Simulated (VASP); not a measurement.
# Fe (Fm-3m) in VASP: single point with PBE

Aim: the single point of Fe with PBE.

All numbers are computed with VASP 6.6.1; they aren't measurements. Logs are shortened: lines on timing, memory, paths and dates and some standing lists are left out, and cuts for length are marked.

### 1 The cell of the first run

Symmetry: Fm-3m, No. 225, cubic system. Conventional cell: a = 3.468 Å, b = 3.468 Å, c = 3.468 Å, α = 90.00°, β = 90.00°, γ = 90.00°. Within 3.2 Å of Fe (site symmetry m-3m) lie 12 Fe at 2.45 Å.

This isn't the form of Fe at room conditions, which is bcc.

### 2 Single point, PBE

File INCAR:

```
PREC = Accurate
ENCUT = 600
EDIFF = 1E-6
ISMEAR = -1
SIGMA = 0.1
LREAL = False
LASPH = True
NELM = 120
ALGO = Normal
ISIF = 2
LWAVE = False
LCHARG = False
GGA = PE
NBANDS = 15
ISYM = 0
GGA_COMPAT = False
```

File KPOINTS:

```
regular mesh
0
Gamma
  15 8 15
```

File POSCAR:

```
Fe
1.0
    0.0000000000      1.7340000000      1.7340000000
    3.4680000000      0.0000000000      3.4680000000
    1.7340000000      1.7340000000      0.0000000000
Fe
2
Direct
    0.0000000000      0.0000000000      0.0000000000
    0.0000000000      0.5000000000      0.0000000000
```

Potentials or basis: VASP PAW PBE potentials, release 64 (Fe).

On the command line:

```console
> cat potpaw_PBE.64/Fe/POTCAR > POTCAR
> mpirun -np 1 vasp_std > vasp.out
```

OUTCAR:

```text
PREC = Accurate
   ENCUT = 600
   EDIFF = 1E-6
   ISMEAR = -1
   LREAL = False
   LASPH = True
   NELM = 120
   ISIF = 2
   GGA = PE
   ISYM = 0

 ion  position               nearest neighbor table
   1  0.000  0.000  0.000-   2 2.45   2 2.45   2 2.45   2 2.45   2 2.45   2 2.45
   2  0.000  0.500  0.000-   1 2.45   1 2.45   1 2.45   1 2.45   1 2.45   1 2.45

IMPORTANT INFORMATION: All symmetrisations will be switched off!
NOSYMM: (Re-)initialisation of all symmetry stuff for point group C_1.

----------------------------------------------------------------------------------------

                                     Primitive cell

  volume of cell :      20.8549

  direct lattice vectors                    reciprocal lattice vectors
     0.000000000  1.734000000  1.734000000    -0.288350634  0.288350634  0.288350634
     3.468000000  0.000000000  3.468000000     0.144175317 -0.144175317  0.144175317
     1.734000000  1.734000000  0.000000000     0.288350634  0.288350634 -0.288350634

  length of vectors
     2.452246317  4.904492634  2.452246317     0.499437949  0.249718975  0.499437949

  position of ions in fractional coordinates (direct lattice)
     0.000000000  0.000000000  0.000000000
     0.000000000  0.500000000  0.000000000

  ion indices of the primitive-cell ions
   primitive index   ion index
                 1           1
                 2           2

----------------------------------------------------------------------------------------

 KPOINTS: regular mesh

Automatic generation of k-mesh.
 Grid dimensions read from file:
 generate k-points for:   15    8   15

 Generating k-lattice:

  Cartesian coordinates                     Fractional coordinates (reciprocal lattice)
    -0.019223376  0.019223376  0.019223376     0.066666667  0.000000000  0.000000000
     0.018021915 -0.018021915  0.018021915     0.000000000  0.125000000  0.000000000
     0.019223376  0.019223376 -0.019223376     0.000000000  0.000000000  0.066666667

  Length of vectors
     0.033295863  0.031214872  0.033295863

  Shift w.r.t. Gamma in fractional coordinates (k-lattice)
     0.000000000  0.000000000  0.000000000

 -----------------------------------------------------------------------------
|                                                                             |
|           W    W    AA    RRRRR   N    N  II  N    N   GGGG   !!!           |
|           W    W   A  A   R    R  NN   N  II  NN   N  G    G  !!!           |
|           W    W  A    A  R    R  N N  N  II  N N  N  G       !!!           |
|           W WW W  AAAAAA  RRRRR   N  N N  II  N  N N  G  GGG   !            |
|           WW  WW  A    A  R   R   N   NN  II  N   NN  G    G                |
|           W    W  A    A  R    R  N    N  II  N    N   GGGG   !!!           |
|                                                                             |
|     Your reciprocal lattice and k-lattice belong to different lattice       |
|     classes:                                                                |
|                                                                             |
|        The reciprocal lattice is rhombohedral (trigonal),                   |
|        whereas your k-lattice is base-centered monoclinic.                  |
|                                                                             |
|     Results are often still useful ...                                      |
|                                                                             |
 -----------------------------------------------------------------------------

 WARNING: IBZKPT: internal override: KBLOWUP is changed to .FALSE.
      ... skipping the blow-up phase ...

 Subroutine IBZKPT returns following result:
 ===========================================

 Found    901 irreducible k-points:

 Following reciprocal coordinates:
            Coordinates               Weight
  0.000000  0.000000  0.000000      1.000000
  0.066667  0.000000  0.000000      2.000000
  0.133333  0.000000  0.000000      2.000000
  0.200000  0.000000  0.000000      2.000000
  0.266667  0.000000  0.000000      2.000000
  0.333333  0.000000  0.000000      2.000000
[... 16 lines left out ...]
 -0.066667  0.125000  0.000000      2.000000
  0.000000  0.250000  0.000000      2.000000
 [... further k-points ...]
   k-points           NKPTS =    901   k-points in BZ     NKDIM =    901   number of bands    NBANDS=     15
   number of dos      NEDOS =    301   number of ions     NIONS =      2
   total plane-waves  NPLWV =  16000
   dimension x,y,z NGX =    20 NGY =   40 NGZ =   20
   dimension x,y,z NGXF=    40 NGYF=   80 NGZF=   40
   ions per type =               2
   NGX,Y,Z   is equivalent  to a cutoff of  13.56, 13.56, 13.56 a.u.
   NGXF,Y,Z  is equivalent  to a cutoff of  27.12, 27.12, 27.12 a.u.
 SYSTEM =  unknown system
   PREC   = accura    normal or accurate (medium, high low for compatibility)
   ISTART =      0    job   : 0-new  1-cont  2-samecut
   ICHARG =      2    charge: 1-file 2-atom 10-const
   ISPIN  =      1    spin polarized calculation?
   LNONCOLLINEAR =      F non collinear calculations
   LSORBIT =      F    spin-orbit coupling
   LASPH  =      T    aspherical Exc in radial PAW
   ENCUT  =  600.0 eV  44.10 Ry    6.64 a.u.   4.90  9.80  4.90*2*pi/ulx,y,z
   NELM   =    120;   NELMIN=  2; NELMDL= -5     # of ELM steps
   EDIFF  = 0.1E-05   stopping-criterion for ELM
   LREAL  =      F    real-space projection
   EDIFFG = 0.1E-04   stopping-criterion for IOM
   NSW    =      0    number of steps for IOM
   IBRION =     -1    ionic relax: 0-MD 1-quasi-New 2-CG
   NFREE  =      0    steps in history (QN), initial steepest desc. (CG)
   ISIF   =      2    stress and relaxation
   ISYM   =      0    0-nonsym 1-usesym 2-fastsym
   POTIM  = 0.5000    time-step for ionic-motion
   TEBEG  =    0.0;   TEEND  =   0.0 temperature during run
   PSTRESS=    0.0 pullay stress
   NELECT =      16.0000    total number of electrons
   NUPDOWN=      -1.0000    fix difference up-down
   EMIN   =  10.00;   EMAX   =-10.00  energy-range for DOS
   EFERMI =   0.00;   METHOD = LEGACY
   ISMEAR =    -1;   SIGMA  =   0.10  broadening in eV -4-tet -1-fermi 0-gaus
   EFERMI_NEDOS =   21; number of points for ismear=-14 and -15
   IALGO  =     38    algorithm
   IMIX   =      4    mixing-type and parameters
     AMIX     =   0.40;   BMIX     =  1.00
     AMIX_MAG =   1.60;   BMIX_MAG =  1.00
  volume/ion in A,a.u.               =      10.43        70.37
  Fermi-wavevector in a.u.,A,eV,Ry     =   1.498692  2.832117 30.559744  2.246078
  Thomas-Fermi vector in A             =   2.610418
   LORBIT       =      0    0 simple, 1 ext, 2 COOP (PROOUT), +10 PAW based schemes
   GGA     = PE    functional components
   LHFCALC =     F    Hartree Fock is set to
   AEXX    =    0.0000 exact exchange contribution
   IVDW    =     0    specifies the selected vdW correction
   LEPSILON=     F    determine dielectric tensor
   LRPA    =     F    only Hartree local field effects (RPA)
 non-spin polarized calculation
  energy-cutoff  :      600.00
  volume of cell :       20.85
 maximum number of plane-waves:       711
   NGX =  9   NGY = 19   NGZ =  9

 number of electron      16.0000009 magnetization

 Free energy of the ion-electron system (eV)
  ---------------------------------------------------
  ext. energy  EPLUGINS =         0.00000000
  ---------------------------------------------------
  free energy    TOTEN  =       -16.20341382 eV

  energy without entropy =      -16.08874024  energy(sigma->0) =      -16.14607703

 E-fermi :   6.5964     XC(G=0): -13.6579

 val. band max:        6.5918694927   @ k =   0.0667   0.0000   0.1333
 cond. band min:       6.5970810397   @ k =   0.0667   0.1250   0.3333
 fundamental gap:      0.0052115471
 Fermi energy:         6.5963819787

 k-point     1 :       0.0000    0.0000    0.0000
  band No.  band energies     occupation
      1      -2.1333      2.00000
      2       1.8596      2.00000
      3       4.9220      2.00000
      4       4.9223      2.00000
      5       5.0115      2.00000
      6       5.0123      2.00000
      7       5.0130      2.00000
      8       6.5208      1.36068
      9       6.5214      1.35817
     10       6.7916      0.24868
     11       7.5589      0.00013
     12       7.5595      0.00013
     13      14.7473      0.00000
     14      28.3418      0.00000
     15      29.7629      0.00000

 k-point     2 :       0.0667    0.0000    0.0000
  band No.  band energies     occupation
      1      -1.9467      2.00000
      2       1.9750      2.00000
      3       4.7979      2.00000
      4       4.9440      2.00000
      5       5.0188      2.00000
      6       5.0651      2.00000
      7       5.0658      2.00000
      8       6.0884      1.98764
      9       6.4953      1.46617
     10       6.4960      1.46371
     11       7.5653      0.00012
     12       8.3269      0.00000
     13      14.8662      0.00000
     14      27.9179      0.00000
     15      29.5365      0.00000

 k-point     3 :       0.1333    0.0000    0.0000
  band No.  band energies     occupation
      1      -1.4041      2.00000
      2       2.2845      2.00000
      3       4.4232      2.00000
      4       4.7673      2.00000
      5       5.1928      2.00000
      6       5.1933      2.00000
      7       5.2991      2.00000
      8       5.3102      1.99999
      9       6.4524      1.61674
     10       6.4533      1.61420
     11       7.5833      0.00010
     12       9.3116      0.00000
     13      15.2664      0.00000
     14      26.5166      0.00000
     15      28.0025      0.00000

 k-point     4 :       0.2000    0.0000    0.0000
  band No.  band energies     occupation
      1      -0.5658      2.00000
      2       2.6259      2.00000
      3       3.8565      2.00000
      4       4.5701      2.00000
      5       4.9150      2.00000
      6       5.2903      2.00000
      7       5.2904      2.00000
      8       5.7339      1.99964
      9       6.4959      1.46398
     10       6.4971      1.45943
     11       7.6108      0.00008
     12      10.0929      0.00000
     13      16.0519      0.00000
     14      24.4493      0.00000
     15      25.0864      0.00000
[... 307 lines left out ...]
 k-point    22 :      -0.1333    0.1250    0.0000
  band No.  band energies     occupation
      1      -1.0326      2.00000
      2       2.1402      2.00000
      3       4.3963      2.00000
      4       4.6317      2.00000
      5       4.9602      2.00000
      6       5.2728      2.00000
      7       5.2863      2.00000
      8       5.3923      1.99999
      9       6.2760      1.92197
     10       6.6101      0.93172
     11       7.5484      0.00015
     12       8.3720      0.00000
     13      17.0938      0.00000
     14      27.1369      0.00000
     15      27.2411      0.00000

 k-point    23 :      -0.0667    0.1250    0.0000
  band No.  band energies     occupation
      1      -1.6708      2.00000
      2       1.8895      2.00000
      3       4.8322      2.00000
      4       4.8478      2.00000
      5       5.0849      2.00000
      6       5.1358      2.00000
      7       5.1591      2.00000
      8       5.5768      1.99993
      9       6.3864      1.78183
     10       6.5427      1.26194
     11       7.5101      0.00022
     12       7.8305      0.00001
     13      16.1847      0.00000
     14      28.1968      0.00000
     15      29.1324      0.00000

 k-point    24 :       0.0000    0.2500    0.0000
  band No.  band energies     occupation
      1      -1.4898      2.00000
      2       1.6029      2.00000
      3       4.7918      2.00000
      4       5.0498      2.00000
      5       5.0501      2.00000
      6       5.1764      2.00000
      7       5.1771      2.00000
      8       5.3605      1.99999
      9       6.4557      1.60656
     10       6.4561      1.60514
     11       7.2486      0.00294
     12       7.2491      0.00292
     13      17.4734      0.00000
     14      28.3039      0.00000
     15      28.8898      0.00000

 [... further k-points ...]

------------------------ aborting loop because EDIFF is reached ----------------------------------------

  FORCE on cell =-STRESS in cart. coord.  units (eV):
  Direction    XX          YY          ZZ          XY          YZ          ZX
  --------------------------------------------------------------------------------------
  -------------------------------------------------------------------------------------
  Total       -0.6055617     -0.5949886     -0.6055619     -0.0050838     -0.0050828      0.0099426
  in kB      -46.5223577    -45.7100779    -46.5223693     -0.3905621     -0.3904901      0.7638451
  external PRESSURE =     -46.2516017 kB  Pullay stress =       0.0000000 kB

 VOLUME and BASIS-vectors are now :
 -----------------------------------------------------------------------------
  energy-cutoff  :      600.00
  volume of cell :       20.85
      direct lattice vectors                 reciprocal lattice vectors
     0.000000000  1.734000000  1.734000000    -0.288350634  0.288350634  0.288350634
     3.468000000  0.000000000  3.468000000     0.144175317 -0.144175317  0.144175317
     1.734000000  1.734000000  0.000000000     0.288350634  0.288350634 -0.288350634

 POSITION                                       TOTAL-FORCE (eV/Angst)
 -----------------------------------------------------------------------------------
      0.00000      0.00000      0.00000        -0.000001      0.000001     -0.000001
      1.73400      0.00000      1.73400         0.000001     -0.000001      0.000001
 -----------------------------------------------------------------------------------
    total drift:                               -0.000000      0.000000     -0.000000

  FREE ENERGIE OF THE ION-ELECTRON SYSTEM (eV)
  ---------------------------------------------------
  free  energy   TOTEN  =       -16.2034138168 eV

  energy  without entropy=      -16.0887402445  energy(sigma->0) =      -16.14607703
```

It took 5.2 min on 1 thread of Oxide Virtual Turin-like, shared host; peak memory 0.37 GiB.

What came out:

```
Free energy            : -16.2034 eV
Pressure               : -4.6 GPa
Band gap on the k mesh : zero (bands 8 and 9 overlap by 1.74 eV)
```

Caveat: the cell stands under tension; the run has no spin polarisation.
